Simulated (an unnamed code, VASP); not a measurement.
One calculation of Ge, two programs

Contents of INCAR:

```
SYSTEM = Ge
  PREC = Accurate
  ENCUT = 600
  EDIFF = 1E-6
  ISMEAR = 0
  SIGMA = 0.1
  LREAL = .FALSE.
  LASPH = .TRUE.
  NELM = 60
  ALGO = Normal
  ISIF = 3
  LWAVE = .FALSE.
  LCHARG = .FALSE.
  GGA = PE
  IBRION = 2
  NSW = 90
  EDIFFG = -0.04
```

KPOINTS

```
Automatic mesh
0
G
  4 4 6
  0 0 0
```

POSCAR

```
Ge
1.0
    4.4121106181      0.0000000000      0.0000000000
    0.0000000000      7.3144971354      0.0000000000
    0.0000000000      0.0000000000      3.2898049481
Ge
4
Direct
    0.0205000000      0.2500000000      0.6348000000
    0.9795000000      0.7500000000      0.3652000000
    0.4795000000      0.7500000000      0.1348000000
    0.5205000000      0.2500000000      0.8652000000
```

Input for the unnamed code:

```yaml
crystal:
  lattice:
    - [4.4121106181, 0.0, 0.0]
    - [0.0, 7.3144971354, 0.0]
    - [0.0, 0.0, 3.2898049481]
  atoms:
    - { symbol: Ge, position: [0.0205, 0.25, 0.6348] }
    - { symbol: Ge, position: [0.9795, 0.75, 0.3652] }
    - { symbol: Ge, position: [0.4795, 0.75, 0.1348] }
    - { symbol: Ge, position: [0.5205, 0.25, 0.8652] }
basis:
  ecutwfc: 420
kpoints:
  mp_grid: { grid: [4, 4, 6] }
hamiltonian:
  xc: pbe
scf:
  occupations: { method: gaussian, width: 0.1 }
  lower_state_search: "off"
output:
  forces: true
  stress: true
  eigenvalues: true
relax:
  adjacent_minimum: "off"
  f_tol: 0.04
  max_steps: 70
  cell: { stress_tol: 0.4 }
```

Alike in both runs: task relaxation of cell and atoms; functional PBE; k mesh 4 × 4 × 6; occupations gaussian, width 0.1 eV; no spin polarisation.

|  | VASP | unnamed code |
| --- | --- | --- |
| version | VASP 6.6.1 | unnamed code |
| potentials or method | VASP PAW PBE potentials, release 64 (Ge_d), cutoff 600 eV | scalar-relativistic, plane waves, PAW |
| valence electrons in the cell | 56 | 56 |

The unnamed code gave:

```
gap on the k mesh at the Fermi level, each at its own relaxed structure (eV) : none
relaxed volume (Å³/atom)                                                     : 19.54
relaxed length of the cell vector where the two differ most in proportion (Å)              : 4.661
```

Q: Estimate VASP's values.

A: gap on the k mesh at the Fermi level, each at its own relaxed structure (eV): none; relaxed volume (Å³/atom): 19.30; relaxed length of the cell vector where the two differ most in proportion (Å): 5.447.

A gap of «none» marks a metal or a gap that the smearing closes. One of these differences is far larger than is usual between the two programs; its cause wasn't traced.

Noted on VASP's run: the volume moved by over 15 %.
